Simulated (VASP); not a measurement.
Ta4S, 5 atoms in the cell. The cell holds a slab with vacuum, 5 atoms: a = 3.319 Å, b = 3.319 Å, c = 20.300 Å, α = 90.00°, β = 90.00°, γ = 90.00°. 

* Program: VASP 6.6.1
* Task: relaxation of the atoms
* Functional: PBE
* Potentials or basis: VASP PAW PBE potentials, release 64 (Ta_pv, S)
* Cutoff: 520 eV
* k mesh: 8 × 8 × 1
* Occupations: gaussian, width 0.1 eV
* Spin: no spin polarisation
* Dipole correction: yes
* Atoms held fixed (from 0): [0, 1, 2, 3]
* Further INCAR settings: ALGO = Fast; EDIFF = 1e-06; IBRION = 2; EDIFFG = -0.025; NSW = 36
* Atoms held along some axes (from 0): atom 4 along a and b

Potentials or basis: VASP PAW PBE potentials, release 64 (Ta_pv, S).

Launch:

```sh
$ cat potpaw_PBE.64/Ta_pv/POTCAR potpaw_PBE.64/S/POTCAR > POTCAR
$ mpirun -np 4 vasp_std > vasp.out
```

Hardware: 4 MPI ranks on AMD EPYC 9755 128-Core Processor, with other jobs on the host.

Q: Estimate the wall time of this run.

A: It took 9.2 min on 4 MPI ranks on AMD EPYC 9755 128-Core Processor (shared host), peak memory 0.47 GiB a rank. Counts: scf iterations 57, k points 34, ion steps 3.
